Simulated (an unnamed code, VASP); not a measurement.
# InSe: VASP beside the unnamed code

```
CELL_PARAMETERS angstrom
0.00000 2.95312 2.95312
2.95312 0.00000 2.95312
2.95312 2.95312 0.00000
ATOMIC_POSITIONS crystal
In 0.00000 0.00000 0.00000
Se 0.50000 0.50000 0.50000
```

Alike in both runs: task single point; functional r2SCAN; dispersion D3(BJ); k mesh 14 × 14 × 14; occupations gaussian, width 0.05 eV; no spin polarisation.

|  | VASP | unnamed code |
| --- | --- | --- |
| version | VASP 6.6.1 | unnamed code |
| potentials or method | VASP PAW PBE potentials, release 64 (In_d, Se) | scalar-relativistic, plane waves, PAW |
| plane-wave cutoff (eV) | 520 | 500 |
| valence electrons in the cell | 19 | 29 |

VASP gave:

```
gap on the k mesh at the Fermi level (eV) : none
pressure (GPa)                            : -2.1
```

**Question.** Which values does the unnamed code return?

**Answer.** gap on the k mesh at the Fermi level (eV): none; pressure (GPa): -2.2.

VASP's potentials were made for PBE, not for r2SCAN. A gap of «none» marks a metal or a gap that the smearing closes. VASP's potentials hold 19 valence electrons a cell and the unnamed code's 29, so a difference there can come from the potentials and not from the codes. The unnamed code's warnings: dispersion damping borrowed.

Cost of the runs:

|  | VASP | unnamed code |
| --- | --- | --- |
| wall time | not given | 19 s |
| run on | 1 core | 1 thread |
| processor | Intel Xeon 6975P-C (Granite Rapids) | Intel Xeon Platinum 8175M (Skylake/Cascade Lake) |
| launch command | `mpirun -np 1 vasp_std > vasp.out` | `dft run input.yaml --threads 1 --pin off --max-ram 2560MiB --backend cpu --events-out ev --progress --plain --runs-dir out` |

Each time is that of a single run on a host shared with other jobs, which can slow it. A time includes anything else that the run computed. The unnamed code was a development build. These times show the scale of the cost.
